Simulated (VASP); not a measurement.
# WS2 in VASP: single point with HSE06

Aim: the single point of WS2 with HSE06.

All numbers are computed with VASP 6.6.1; they aren't measurements. Logs are shortened: lines on timing, memory, paths and dates and some standing lists are left out, and cuts for length are marked.

### Step 1. The cell of the first run

The cell holds a slab with vacuum, 3 atoms: a = 3.180 Å, b = 3.180 Å, c = 30.833 Å, α = 90.00°, β = 90.00°, γ = 120.00°.

### Step 2. Single point, HSE06

POSCAR reads:

```
WS2
1.0
    3.1803110302      0.0000000000      0.0000000000
   -1.5901555151      2.7542301441      0.0000000000
    0.0000000000      0.0000000000     30.8325707176
W S
1 2
Direct
    0.3333333333      0.6666666667      0.2918991116
    0.6666666667      0.3333333333      0.3424814393
    0.6666666667      0.3333333333      0.2413167839
```

INCAR.step1 reads:

```
SYSTEM = WS2
PREC = Accurate ; ENCUT = 520
EDIFF = 1E-5 ; ISMEAR = 0
SIGMA = 0.01 ; LREAL = .FALSE.
LASPH = .TRUE. ; NELM = 60
ALGO = Normal ; ISIF = 2
LWAVE = .TRUE. ; LDIPOL = .TRUE.
IDIPOL = 3 ; DIPOL = 0.5 0.5 0.292
GGA = PE ; NBANDS = 20
```

INCAR.step2 reads:

```
SYSTEM = WS2
PREC = Accurate ; ENCUT = 520
EDIFF = 1E-6 ; ISMEAR = 0
SIGMA = 0.01 ; LREAL = .FALSE.
LASPH = .TRUE. ; NELM = 60
ALGO = Normal ; ISIF = 2
LWAVE = .FALSE. ; LCHARG = .TRUE.
LDIPOL = .TRUE. ; IDIPOL = 3
DIPOL = 0.5 0.5 0.292 ; GGA = PE
LHFCALC = .TRUE. ; HFSCREEN = 0.2079
PRECFOCK = Normal ; LELF = .TRUE.
LVHAR = .TRUE. ; LVACPOTAV = .TRUE.
ISTART = 1 ; NBANDS = 20
```

KPOINTS reads:

```
regular mesh
0
G
  6 6 1
  0 0 0
```

Potentials or basis: VASP PAW PBE potentials, release 64 (W_sv, S).

On the command line:

```sh
cat potpaw_PBE.64/W_sv/POTCAR potpaw_PBE.64/S/POTCAR > POTCAR
cp INCAR.step1 INCAR
mpirun -np 1 vasp_std > vasp.out
cp INCAR.step2 INCAR
mpirun -np 1 vasp_std > vasp.out
```

OUTCAR:

```text
SYSTEM = WS2
   PREC = Accurate
   ENCUT = 520
   EDIFF = 1E-6
   ISMEAR = 0
   LREAL = .FALSE.
   LASPH = .TRUE.
   NELM = 60
   ISIF = 2
   GGA = PE
   LHFCALC = .TRUE.
   HFSCREEN = 0.2079
   PRECFOCK = Normal
   ISTART = 1

 ion  position               nearest neighbor table
   1  0.333  0.667  0.292-   2 2.41   3 2.41   2 2.41   3 2.41   2 2.41   3 2.41
   2  0.667  0.333  0.342-   1 2.41   1 2.41   1 2.41
   3  0.667  0.333  0.241-   1 2.41   1 2.41   1 2.41

  LATTYP: Found a hexagonal cell.
 ALAT       =     3.1803110302
 C/A-ratio  =     9.6948287211

  Lattice vectors:

 A1 = (   3.1803110302,   0.0000000000,   0.0000000000)
 A2 = (  -1.5901555151,   2.7542301441,   0.0000000000)
 A3 = (   0.0000000000,   0.0000000000,  30.8325707176)

Analysis of symmetry for initial positions (statically):
=====================================================================
 Subroutine PRICEL returns:
 Original cell was already a primitive cell.

 Routine SETGRP: Setting up the symmetry group for a
 hexagonal supercell.

 Subroutine GETGRP returns: Found 12 space group operations
 (whereof  6 operations were pure point group operations)
 out of a pool of 24 trial point group operations.

The static configuration has the point symmetry C_3v.
 The point group associated with its full space group is D_3h.

Analysis of symmetry for dynamics (positions and initial velocities):
=====================================================================
 Subroutine PRICEL returns:
 Original cell was already a primitive cell.

 Routine SETGRP: Setting up the symmetry group for a
 hexagonal supercell.

 Subroutine GETGRP returns: Found 12 space group operations
 (whereof  6 operations were pure point group operations)
 out of a pool of 24 trial point group operations.

The dynamic configuration has the point symmetry C_3v.
 The point group associated with its full space group is D_3h.

 Subroutine INISYM returns: Found 12 space group operations
 (whereof  6 operations are pure point group operations),
 and found     1 'primitive' translations

----------------------------------------------------------------------------------------

                                     Primitive cell

  volume of cell :     270.0720

  direct lattice vectors                    reciprocal lattice vectors
     3.180311030  0.000000000  0.000000000     0.314434655  0.181538932  0.000000000
    -1.590155515  2.754230144  0.000000000     0.000000000  0.363077865  0.000000000
     0.000000000  0.000000000 30.832570718     0.000000000  0.000000000  0.032433235

  length of vectors
     3.180311030  3.180311030 30.832570718     0.363077865  0.363077865  0.032433235

  position of ions in fractional coordinates (direct lattice)
     0.333333333  0.666666667  0.291899112
     0.666666667  0.333333333  0.342481439
     0.666666667  0.333333333  0.241316784

  ion indices of the primitive-cell ions
   primitive index   ion index
                 1           1
                 2           2
                 3           3

----------------------------------------------------------------------------------------

 KPOINTS: regular mesh

Automatic generation of k-mesh.
 Grid dimensions read from file:
 generate k-points for:    6    6    1

 Generating k-lattice:

  Cartesian coordinates                     Fractional coordinates (reciprocal lattice)
     0.052405776  0.030256489  0.000000000     0.166666667  0.000000000  0.000000000
     0.000000000  0.060512977  0.000000000     0.000000000  0.166666667  0.000000000
     0.000000000  0.000000000  0.032433235     0.000000000  0.000000000  1.000000000

  Length of vectors
     0.060512977  0.060512977  0.032433235

  Shift w.r.t. Gamma in fractional coordinates (k-lattice)
     0.000000000  0.000000000  0.000000000

 Subroutine IBZKPT returns following result:
 ===========================================

 Found      7 irreducible k-points:

 Following reciprocal coordinates:
            Coordinates               Weight
  0.000000  0.000000  0.000000      1.000000
  0.166667  0.000000  0.000000      6.000000
  0.333333  0.000000  0.000000      6.000000
  0.500000 -0.000000  0.000000      3.000000
  0.166667  0.166667  0.000000      6.000000
  0.333333  0.166667  0.000000     12.000000
  0.333333  0.333333  0.000000      2.000000
   k-points           NKPTS =      7   k-points in BZ     NKDIM =     36   number of bands    NBANDS=     20
   number of dos      NEDOS =    301   number of ions     NIONS =      3
   total plane-waves  NPLWV = 138240
   dimension x,y,z NGX =    24 NGY =   24 NGZ =  240
   dimension x,y,z NGXF=    48 NGYF=   48 NGZF=  480
   ions per type =               1   2
   NGX,Y,Z   is equivalent  to a cutoff of  12.55, 12.55, 12.94 a.u.
   NGXF,Y,Z  is equivalent  to a cutoff of  25.09, 25.09, 25.88 a.u.
 SYSTEM =  WS2
   PREC   = accura    normal or accurate (medium, high low for compatibility)
   ISTART =      1    job   : 0-new  1-cont  2-samecut
   ICHARG =      0    charge: 1-file 2-atom 10-const
   ISPIN  =      1    spin polarized calculation?
   LNONCOLLINEAR =      F non collinear calculations
   LSORBIT =      F    spin-orbit coupling
   LASPH  =      T    aspherical Exc in radial PAW
   ENCUT  =  520.0 eV  38.22 Ry    6.18 a.u.   5.91  5.91 57.33*2*pi/ulx,y,z
   NELM   =     60;   NELMIN=  2; NELMDL=  0     # of ELM steps
   EDIFF  = 0.1E-05   stopping-criterion for ELM
   LREAL  =      F    real-space projection
   EDIFFG = 0.1E-04   stopping-criterion for IOM
   NSW    =      0    number of steps for IOM
   IBRION =     -1    ionic relax: 0-MD 1-quasi-New 2-CG
   NFREE  =      0    steps in history (QN), initial steepest desc. (CG)
   ISIF   =      2    stress and relaxation
   ISYM   =      3    0-nonsym 1-usesym 2-fastsym
   POTIM  = 0.5000    time-step for ionic-motion
   TEBEG  =    0.0;   TEEND  =   0.0 temperature during run
   PSTRESS=    0.0 pullay stress
   NELECT =      26.0000    total number of electrons
   NUPDOWN=      -1.0000    fix difference up-down
   EMIN   =  10.00;   EMAX   =-10.00  energy-range for DOS
   EFERMI =   0.00;   METHOD = LEGACY
   ISMEAR =     0;   SIGMA  =   0.01  broadening in eV -4-tet -1-fermi 0-gaus
   EFERMI_NEDOS =   21; number of points for ismear=-14 and -15
   IALGO  =     38    algorithm
   IMIX   =      1    mixing-type and parameters
     AMIX     =   0.40;   BMIX     =  1.00
     AMIX_MAG =   1.60;   BMIX_MAG =  1.00
  volume/ion in A,a.u.               =      90.02       607.51
  Fermi-wavevector in a.u.,A,eV,Ry     =   0.750308  1.417876  7.659559  0.562962
  Thomas-Fermi vector in A             =   1.847029
   LORBIT       =      0    0 simple, 1 ext, 2 COOP (PROOUT), +10 PAW based schemes
   GGA     = PE    functional components
   LHFCALC =     T    Hartree Fock is set to
   PRECFOCK=normal    Normal, Fast or Accurate (Low or Medium for compatibility)
   ENCUT4O =  -1.0   cutoff for four orbital integrals eV
   NKREDX  =     1    reduce k-point grid by
   NKREDY  =     1    reduce k-point grid by
   NKREDZ  =     1    reduce k-point grid by
   AEXX    =    0.2500 exact exchange contribution
   HFSCREEN=    0.2079 screening length (either q_TF or 0.3 A-1)
   HFSCREENC=   0.2079 screening length for correlation (either q_TF or 0.3 A-1)
   ENCUTFOCK=  -1.0 apply spherical cutoff to Coloumb kernel
   IVDW    =     0    specifies the selected vdW correction
   LEPSILON=     F    determine dielectric tensor
   LRPA    =     F    only Hartree local field effects (RPA)
 non-spin polarized calculation
 Gauss-broadening in eV      SIGMA  =   0.01
  energy-cutoff  :      520.00
  volume of cell :      270.07
 maximum number of plane-waves:      7304
 NGX is ok and might be reduce to    24
  NGX = 18; NGY = 18; NGZ =180

 number of electron      26.0000000 magnetization

 dipolmoment           0.000000      0.000000      0.000001 electrons x Angstroem

 Free energy of the ion-electron system (eV)
  ---------------------------------------------------
  ext. energy  EPLUGINS =         0.00000000
  ---------------------------------------------------
  free energy    TOTEN  =       -28.11202761 eV

  energy without entropy =      -28.11202761  energy(sigma->0) =      -28.11202761

 E-fermi :  -3.4851     XC(G=0):  -2.0576

 val. band max:       -3.6198974155   @ k =   0.3333   0.3333   0.0000
 cond. band min:      -1.3317544024   @ k =   0.3333   0.3333   0.0000
 fundamental gap:      2.2881430130
 Fermi energy:        -3.4851360610

 k-point     1 :       0.0000    0.0000    0.0000
  band No.  band energies     occupation
      1     -81.6538      2.00000
      2     -44.4383      2.00000
      3     -44.2440      2.00000
      4     -44.2440      2.00000
      5     -20.0679      2.00000
      6     -18.2437      2.00000
[... 12 lines left out ...]
     19       2.2750      0.00000
     20       2.5510      0.00000

 k-point     2 :       0.1667    0.0000    0.0000
  band No.  band energies     occupation
      1     -81.6482      2.00000
      2     -44.4193      2.00000
      3     -44.3507      2.00000
      4     -44.2687      2.00000
      5     -19.5810      2.00000
      6     -18.0711      2.00000
[... 12 lines left out ...]
     19       2.8264      0.00000
     20       3.1488      0.00000

 k-point     3 :       0.3333    0.0000    0.0000
  band No.  band energies     occupation
      1     -81.6372      2.00000
      2     -44.5590      2.00000
      3     -44.3808      2.00000
      4     -44.3179      2.00000
      5     -18.4435      2.00000
      6     -17.6775      2.00000
[... 12 lines left out ...]
     19       4.2316      0.00000
     20       4.5017      0.00000

 k-point     4 :       0.5000   -0.0000    0.0000
  band No.  band energies     occupation
      1     -81.6317      2.00000
      2     -44.6609      2.00000
      3     -44.3614      2.00000
      4     -44.3424      2.00000
      5     -17.7301      2.00000
      6     -17.4476      2.00000
[... 12 lines left out ...]
     19       4.9242      0.00000
     20       5.2222      0.00000

 k-point     5 :       0.1667    0.1667    0.0000
  band No.  band energies     occupation
      1     -81.6400      2.00000
      2     -44.4877      2.00000
      3     -44.3905      2.00000
      4     -44.3259      2.00000
      5     -18.7579      2.00000
      6     -17.7791      2.00000
[... 12 lines left out ...]
     19       3.8708      0.00000
     20       4.2408      0.00000

 k-point     6 :       0.3333    0.1667    0.0000
  band No.  band energies     occupation
      1     -81.6317      2.00000
      2     -44.6080      2.00000
      3     -44.3967      2.00000
      4     -44.3616      2.00000
      5     -17.7540      2.00000
      6     -17.4265      2.00000
[... 12 lines left out ...]
     19       5.4389      0.00000
     20       5.5835      0.00000

 k-point     7 :       0.3333    0.3333    0.0000
  band No.  band energies     occupation
      1     -81.6289      2.00000
      2     -44.5462      2.00000
      3     -44.5228      2.00000
      4     -44.3520      2.00000
      5     -17.3800      2.00000
      6     -17.2683      2.00000
[... 12 lines left out ...]
     19       4.3181      0.00000
     20       6.5810      0.00000

------------------------ aborting loop because EDIFF is reached ----------------------------------------

  FORCE on cell =-STRESS in cart. coord.  units (eV):
  Direction    XX          YY          ZZ          XY          YZ          ZX
  --------------------------------------------------------------------------------------
  -------------------------------------------------------------------------------------
  Total       -1.1144648     -1.1144648     -0.8329932      0.0000000     -0.0000000     -0.0000000
  in kB       -6.6114600     -6.6114600     -4.9416555      0.0000000     -0.0000000     -0.0000000
  external PRESSURE =      -6.0548585 kB  Pullay stress =       0.0000000 kB

 VOLUME and BASIS-vectors are now :
 -----------------------------------------------------------------------------
  energy-cutoff  :      520.00
  volume of cell :      270.07
      direct lattice vectors                 reciprocal lattice vectors
     3.180311030  0.000000000  0.000000000     0.314434655  0.181538932  0.000000000
    -1.590155515  2.754230144  0.000000000     0.000000000  0.363077865  0.000000000
     0.000000000  0.000000000 30.832570718     0.000000000  0.000000000  0.032433235

 POSITION                                       TOTAL-FORCE (eV/Angst)
 -----------------------------------------------------------------------------------
     -0.00000      1.83615      9.00000        -0.000000     -0.000000      0.000000
      1.59016      0.91808     10.55958         0.000000      0.000000     -0.255734
      1.59016      0.91808      7.44042         0.000000      0.000000      0.255734
 -----------------------------------------------------------------------------------
    total drift:                               -0.000002      0.000001     -0.000007

  FREE ENERGIE OF THE ION-ELECTRON SYSTEM (eV)
  ---------------------------------------------------
  free  energy   TOTEN  =       -28.1120276149 eV

  energy  without entropy=      -28.1120276149  energy(sigma->0) =      -28.11202761

 vacuum level on the upper side and lower side of the slab         2.473         2.473
```

It took 20 min on 1 thread of Intel Xeon 6975P-C (Granite Rapids), shared host; peak memory 0.51 GiB.

Results:

| Quantity | Value |
| --- | --- |
| Free energy | -28.1120 eV |
| Largest force | 0.256 eV/Å |
| Band gap on the k mesh | 2.29 eV, direct |

Forces on the atoms (eV/Å):
```
W    0.000  0.000  0.000
S    0.000  0.000 -0.256
S    0.000  0.000  0.256
```

Caveat: the PAW data sets were made with another functional, which shifts forces and pressure a little; spin-orbit coupling is left out, which moves the levels of the heavy elements.
